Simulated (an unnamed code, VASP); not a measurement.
This is a calculation of SiRu for the unnamed code.

File input.yaml:

```yaml
crystal:
  lattice:
    - [2.9354367128, 0.0, 0.0]
    - [0.0, 2.9354367128, 0.0]
    - [0.0, 0.0, 2.9354367128]
  atoms:
    - { symbol: Ru, position: [0.0, 0.0, 0.0] }
    - { symbol: Si, position: [0.5, 0.5, 0.5] }
hamiltonian:
  xc: pbe
  pseudopotentials: { kind: paw, paw: { folder: soft_1 } }
kpoints:
  mp_grid: { grid: [9, 9, 9] }
scf:
  occupations: { method: fermi_dirac, width: 0.05 }
output:
  forces: true
  stress: true
  eigenvalues: true
```

Potentials or basis: unnamed-code PAW soft_1.

Command:

```console
$ dft run input.yaml --threads 1 --pin off --max-ram 3584MiB --backend cpu --events-out ev --progress --plain --runs-dir out
```

Task: Set up the same calculation for VASP 6.6.1. Potentials there: VASP PAW PBE potentials, release 64 (Ru_pv, Si).

Result: As run (the cutoff follows the program's own potentials):

File INCAR:

```
SYSTEM = SiRu
PREC = Accurate
ENCUT = 500
EDIFF = 1E-6
ISMEAR = -1
SIGMA = 0.05
LREAL = .FALSE.
LASPH = .TRUE.
NELM = 120
ALGO = Normal
ISIF = 2
LWAVE = .FALSE.
LCHARG = .FALSE.
GGA = PE
NBANDS = 16
GGA_COMPAT = .FALSE.
```

The input KPOINTS:

```
regular mesh
0
G
  9 9 9
  0 0 0
```

The input POSCAR:

```
SiRu
1.0
    2.9354367128      0.0000000000      0.0000000000
    0.0000000000      2.9354367128      0.0000000000
    0.0000000000      0.0000000000      2.9354367128
Ru Si
1 1
Direct
    0.0000000000      0.0000000000      0.0000000000
    0.5000000000      0.5000000000      0.5000000000
```

Potentials or basis: VASP PAW PBE potentials, release 64 (Ru_pv, Si).

Launch:

```console
$ cat potpaw_PBE.64/Ru_pv/POTCAR potpaw_PBE.64/Si/POTCAR > POTCAR
$ mpirun -np 1 vasp_std > vasp.out
```

Both were run:

|  | VASP | unnamed code | unnamed code less VASP |
| --- | --- | --- | --- |
| gap on the k mesh at the Fermi level (eV) | none | none | - |
| pressure (GPa) | 0.4 | 0.4 | +0.01 |

A gap of «none» marks a metal or a gap that the smearing closes. With one functional, cell and mesh, what is left measures potentials, basis and numerics. VASP's potentials hold 18 valence electrons a cell and the unnamed code's 20, so a difference there can come from the potentials and not from the codes.

Cost of the runs:

|  | unnamed code | VASP |
| --- | --- | --- |
| wall time | 0.76 s | not given |
| run on | 1 thread | 1 core |
| processor | Intel Xeon at 2.3 GHz | Intel Xeon 6975P-C (Granite Rapids) |
| launch command | `dft run input.yaml --threads 1 --pin off --max-ram 3584MiB --backend cpu --events-out ev --progress --plain --runs-dir out` | `mpirun -np 1 vasp_std > vasp.out` |

Each run was timed once on a shared host, so it is rough. A time includes anything else that the run computed. The unnamed code was a development build.
